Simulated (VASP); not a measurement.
C:

```xyz
4
Lattice="2.5200 0.0000 0.0000 -1.2600 2.1824 0.0000 0.0000 0.0000 4.1800" Properties=species:S:1:pos:R:3 pbc="T T T"
C     0.0000    1.4549    0.0000
C     1.2600    0.7275    2.0900
C     0.0000    1.4549    1.5633
C     1.2600    0.7275    3.6533
```

```yaml
Program: VASP 6.6.1
Task: relaxation of cell and atoms
Functional: PBEsol
Potentials_or_basis: VASP PAW PBE potentials, release 64 (C)
Cutoff: 600 eV
k_mesh: 9 × 9 × 6
Occupations: gaussian, width 0.1 eV
Spin: no spin polarisation
```

At the start: pressure -8.9 GPa; volume 5.75 Å³/atom.

Task: How do energy, volume and symmetry change on relaxing?

Result: Over 6 steps the energy falls by 3.6 meV/atom and the volume is 5.63 Å³/atom (-2.1 %); space group P6_3/mmc (No. 194, to 0.1 Å) before and after.

Step by step:
```
step  energy change (eV)  largest force (eV/Å)  pressure (GPa)  volume (Å³)
   1              0.0000                0.0837           -8.95        22.99
   2              0.0109                0.2870           12.53        21.94
   3             -0.0142                0.0663           -0.18        22.53
   4             -0.0142                0.0695            0.00        22.52
   5             -0.0138                0.1378            0.45        22.49
   6             -0.0143                0.0018            0.14        22.51
```

Final structure:
```
C
1.0
     2.49936    0.00000    0.00000
    -1.24968    2.16451    0.00000
     0.00000    0.00000    4.16113
C
4
Direct
  0.33333 0.66667 0.99981
  0.66667 0.33333 0.49981
  0.33333 0.66667 0.37419
  0.66667 0.33333 0.87419
```

Caveat: the PAW data sets were made with another functional, which shifts forces and pressure a little.

The PBEsol cell relaxation behind this (4 atoms in its input) needed 38 s of wall time on one MPI rank of Intel Xeon 8481C. Launch command: `mpirun -np 1 vasp_std > vasp.out`. The host was shared with other jobs, which can slow a run.
